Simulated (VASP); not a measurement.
Si28C27 (a cell with a defect): single point with PBE

The system is Si28C27 (a cell with a defect).

```
CELL_PARAMETERS angstrom
6.18824 -5.35917 0.00000
1.54706 8.03876 0.00000
0.00000 0.00000 10.12934
ATOMIC_POSITIONS crystal
Si 0.18577 0.25907 0.93348
Si 0.90188 0.38594 0.94106
Si 0.61561 0.52571 0.93587
Si 0.33507 0.67424 0.94094
Si 0.04770 0.81385 0.93702
Si 0.76444 0.95720 0.93547
Si 0.47455 0.09833 0.93757
Si 0.95417 0.18845 0.43959
Si 0.66798 0.33130 0.43586
Si 0.38189 0.47392 0.43972
Si 0.09586 0.61564 0.44362
Si 0.80982 0.75960 0.43613
Si 0.52510 0.90335 0.43813
Si 0.23897 0.04478 0.43393
Si 0.02498 0.00188 0.68014
Si 0.71867 0.14114 0.68788
Si 0.41064 0.25927 0.68005
Si 0.14558 0.42568 0.70695
Si 0.85001 0.56420 0.68774
Si 0.57698 0.71426 0.68738
Si 0.28632 0.85234 0.68862
Si 0.00184 0.00429 0.18573
Si 0.71439 0.14407 0.18785
Si 0.42625 0.28728 0.18564
Si 0.14243 0.43260 0.19184
Si 0.85712 0.57344 0.18819
Si 0.57194 0.71614 0.18761
Si 0.28538 0.85780 0.18894
C 0.90252 0.37959 0.75338
C 0.60526 0.51135 0.74810
C 0.34028 0.67000 0.75323
C 0.04605 0.80050 0.74982
C 0.77831 0.95767 0.74758
C 0.47872 0.08853 0.75031
C 0.95321 0.19285 0.25104
C 0.66599 0.33442 0.24748
C 0.38063 0.47795 0.25095
C 0.09461 0.62070 0.25504
C 0.81019 0.76414 0.24801
C 0.52407 0.90599 0.25018
C 0.23838 0.04857 0.24716
C 0.14541 0.42134 0.51123
C 0.85608 0.56816 0.50089
C 0.57297 0.71289 0.50037
C 0.28696 0.85528 0.50136
C 0.00114 0.99566 0.49524
C 0.71597 0.14162 0.50040
C 0.43029 0.28180 0.49509
C 0.14053 0.44111 0.00790
C 0.85508 0.57684 0.00055
C 0.57250 0.71891 0.99997
C 0.28489 0.86184 0.00168
C 0.00303 0.00918 0.99577
C 0.71318 0.14562 0.00073
C 0.42362 0.28963 0.99578
```

This cell differs from its parent crystal: atoms taken out, then relaxed in part.

```json
{
 "Program": "VASP 6.6.1",
 "Task": "single point",
 "Functional": "PBE",
 "Potentials or basis": "VASP PAW PBE potentials, release 64 (Si, C)",
 "Cutoff": "520 eV",
 "k mesh": "2 × 2 × 2",
 "Occupations": "gaussian, width 0.01 eV",
 "Spin": "no spin polarisation"
}
```

```
Pressure               : -0.8 GPa
Largest force          : 0.035 eV/Å
Band gap on the k mesh : 0.81 eV
```

Forces on the atoms (eV/Å):
```
Si  -0.005 -0.002  0.009
Si   0.005 -0.009  0.002
Si   0.009 -0.004  0.012
Si  -0.010 -0.010  0.010
Si  -0.001 -0.002  0.014
Si  -0.004  0.002  0.008
Si  -0.003  0.004  0.011
Si  -0.008 -0.022  0.014
Si   0.006  0.000  0.004
Si  -0.001 -0.013  0.010
Si  -0.001 -0.021  0.011
Si  -0.002 -0.001  0.009
Si  -0.002  0.001  0.002
Si  -0.014  0.010  0.011
Si  -0.002 -0.003 -0.013
Si   0.001 -0.002  0.003
Si  -0.009  0.002  0.009
Si  -0.007 -0.003  0.019
Si  -0.006 -0.004  0.007
Si  -0.001  0.005 -0.002
Si  -0.004  0.019 -0.011
Si  -0.001 -0.005  0.002
Si   0.001 -0.001 -0.003
Si   0.001 -0.002  0.009
Si   0.000  0.001  0.015
Si   0.001 -0.003 -0.001
Si  -0.004  0.000 -0.005
Si  -0.002  0.002 -0.005
C   -0.013  0.006 -0.016
C    0.004 -0.002 -0.005
C    0.013 -0.008 -0.016
C   -0.002 -0.024 -0.001
C    0.013 -0.010 -0.001
C    0.030 -0.018 -0.002
C    0.004 -0.005 -0.015
C    0.001  0.002 -0.001
C   -0.003  0.002 -0.018
C   -0.003  0.010 -0.007
C    0.010  0.002  0.007
C   -0.001 -0.001  0.003
C   -0.007  0.000  0.003
C    0.002  0.026 -0.014
C   -0.011  0.009 -0.003
C    0.005  0.010  0.002
C    0.003 -0.005 -0.003
C    0.014  0.027 -0.010
C    0.006 -0.004 -0.002
C   -0.004  0.016 -0.007
C    0.001  0.004  0.001
C    0.001  0.010  0.001
C    0.008 -0.003 -0.001
C   -0.004  0.015 -0.004
C    0.001 -0.003 -0.014
C    0.001  0.003 -0.007
C   -0.006  0.001 -0.026
```

Stress tensor (GPa, compression positive):
```
-3.26 -0.03  0.03
-0.03  1.30  2.83
 0.03  2.83 -0.29
```

Levels at points of the mesh, in eV from the valence-band top:
| k point | band 106 | band 107 | band 108 | band 109 | band 110 | band 111 | band 112 | band 113 | band 114 | band 115 |
| --- | --- | --- | --- | --- | --- | --- | --- | --- | --- | --- |
| (0.00, 0.00, 0.00) | -1.75 | -1.44 | -1.32 | -1.27 | -0.03 | 1.05 | 1.23 | 2.28 | 2.44 | 2.46 |
| (0.50, 0.00, 0.00) | -1.90 | -1.80 | -1.56 | -1.51 | -0.10 | 0.98 | 1.11 | 1.30 | 1.37 | 2.28 |
| (0.00, 0.50, 0.00) | -1.84 | -1.80 | -1.60 | -1.53 | -0.09 | 0.81 | 1.24 | 1.30 | 1.33 | 2.32 |
| (0.50, 0.50, 0.00) | -1.83 | -1.79 | -1.61 | -1.54 | -0.23 | 0.98 | 1.22 | 1.31 | 1.36 | 2.29 |
| (0.00, 0.00, 0.50) | -1.67 | -1.64 | -1.32 | -1.31 | 0.00 | 1.16 | 1.27 | 2.61 | 2.79 | 2.84 |
| (0.50, 0.00, 0.50) | -1.98 | -1.88 | -1.83 | -1.80 | -0.08 | 1.04 | 1.06 | 1.64 | 1.67 | 2.31 |
| (0.00, 0.50, 0.50) | -1.97 | -1.89 | -1.84 | -1.78 | -0.14 | 0.93 | 1.29 | 1.59 | 1.62 | 2.39 |
| (0.50, 0.50, 0.50) | -1.99 | -1.89 | -1.84 | -1.81 | -0.20 | 0.98 | 1.26 | 1.63 | 1.65 | 2.37 |

Wall time 36 min on 1 thread of Oxide Virtual Turin-like Processor (shared host), peak memory 0.85 GiB.

Caveat: the k points lie up to 0.44 Å⁻¹ apart; the cell differs from its parent crystal (atoms taken out, then relaxed in part).
